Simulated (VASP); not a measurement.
Runs of VASP 6.6.1 on TePt. The structure is that of space group P6_3/mmc (No. 194), or close to it. The cells are those of the table. 

| task | cell | k mesh | cutoff (eV) | gap on the mesh (eV) | pressure (GPa) |
| --- | --- | --- | --- | --- | --- |
| single point | a = 4.271, b = 4.271, c = 5.580 Å, angles 90.0, 90.0, 120.0°, 4 atoms | 12 × 12 × 8 | 520 | none | -3.9 |
| single point | a = 4.223, b = 4.223, c = 5.544 Å, angles 90.9, 88.3, 120.0°, 4 atoms | 12 × 12 × 10 | 520 | none | (a) |
| relaxation of shape and atoms at fixed volume | relaxed from a = 4.132, b = 4.132, c = 5.440 Å, angles 90.0, 90.0, 120.0°, 4 atoms | 12 × 12 × 8 | 600 | none | 9.8 |
| single point | a = 4.128, b = 4.128, c = 5.452 Å, angles 90.0, 90.0, 120.0°, 4 atoms | 12 × 12 × 8 | 520 | none | 9.8 |
| single point | a = 4.312, b = 4.312, c = 5.634 Å, angles 90.0, 90.0, 120.0°, 4 atoms | 12 × 12 × 8 | 520 | none | -7.0 |
| single point | a = 4.176, b = 4.176, c = 5.498 Å, angles 90.0, 90.0, 120.0°, 4 atoms | 12 × 12 × 8 | 520 | none | 4.4 |

Alike in all rows: level PBEsol; potentials or basis VASP PAW PBE potentials, release 64 (Te, Pt); no spin polarisation; smearing gaussian 0.1 eV.

Q: Fill in the values left out.

A: (a) -0.1.

Caveats: the PAW data sets were made with another functional, which shifts forces and pressure a little; spin-orbit coupling is left out, which moves the levels of the heavy elements; the cell stands under tension (at least some runs); the cell stands under pressure (at least some runs).

A k mesh can miss the band edges, and the runs leave out spin-orbit coupling on Pt, Te.

A gap of «none» marks levels without a gap at the run's occupations.

Wall times with 4 atoms in the input: PBEsol single point (5 runs), 1.7 to 7.2 min each; PBEsol cell relaxation, 2.7 min. They ran on one MPI rank of AMD EPYC 9R45 (Zen 5) or Intel Xeon Platinum 8488C (Sapphire Rapids). Launch command: `mpirun -np 1 vasp_std > vasp.out`. This isn't a like-for-like benchmark. The hosts were shared, so the times are rough.
